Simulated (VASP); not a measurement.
The system is NaAl2O3.

```xyz
6
Lattice="3.6394 0.0000 0.0000 -1.8197 3.1519 0.0000 0.0000 0.0000 7.4401" Properties=species:S:1:pos:R:3 pbc="T T T"
Na    0.0000    0.0000    3.7201
Al    0.0000    0.0000    6.6353
Al    0.0000    0.0000    0.8048
O     1.4328    0.0000    3.7201
O    -0.7164    1.2408    3.7201
O     1.1033    1.9110    3.7201
```

The cell was generated, and may not be a known phase.

```yaml
Program: VASP 6.6.1
Task: relaxation of cell and atoms
Functional: PBE
Potentials_or_basis: VASP PAW PBE potentials, release 64 (Na_pv, Al, O)
Cutoff: 600 eV
k_mesh: 5 × 5 × 2
Occupations: gaussian, width 0.2 eV
Spin: no spin polarisation
```

At the start: pressure 83.9 GPa; volume 14.22 Å³/atom.

Question: Where does the relaxation end?

Answer: Over 17 steps the energy falls by 3514.9 meV/atom and the volume is 20.89 Å³/atom (+46.9 %); space group P-62m (No. 189, to 0.1 Å) before, P6/mmm (No. 191, to 0.1 Å).

Step by step:
```tsv
step	energy change (eV)	largest force (eV/Å)	pressure (GPa)	volume (Å³)
1	0.0000	26.1862	83.91	85.35
2	-12.5598	7.7460	1.34	214.38
3	-14.8073	6.3566	0.97	195.79
4	-16.1172	5.5362	0.71	183.17
5	-20.3676	2.2706	3.05	125.81
6	-20.1573	0.5031	13.19	104.27
7	-20.5865	1.4321	5.24	118.01
8	-20.6153	1.0506	6.29	115.22
9	-20.6127	1.1413	6.02	115.88
10	-21.0190	0.3856	-0.15	127.32
11	-21.0239	0.3549	-0.78	128.95
12	-21.0495	0.3283	-0.46	127.55
13	-21.0742	0.2196	0.48	124.10
14	-21.0744	0.2331	0.38	124.42
15	-21.0832	0.1372	0.11	125.01
16	-21.0863	0.0806	-0.14	125.61
17	-21.0895	0.0271	0.07	125.33
```

Final structure:
```
Na Al O
1.0
     4.22128    0.00000    0.00000
    -2.11064    3.65574    0.00000
     0.00000    0.00000    8.12170
Na Al O
1 2 3
Cartesian
  0.0000 0.0000 4.0608
  0.0000 0.0000 6.7374
  0.0000 0.0000 1.3843
  2.1075 0.0000 4.0608
  3.1676 1.8251 4.0608
  1.0569 1.8306 4.0608
```

Caveat: the k points lie up to 0.39 Å⁻¹ apart in the final cell, too coarse for converged energies and pressures of a metal; the volume moved by over 15 % at a fixed basis, so the end points are rough; an odd number of electrons without spin polarisation forces a metal; a magnetic or distorted state may lie lower.

Cost: the PBE cell relaxation behind this (6 atoms in its input) took 9.1 min on one MPI rank of Intel Xeon 8481C. Command: `mpirun -np 1 vasp_std > vasp.out`. The host was shared with other jobs.
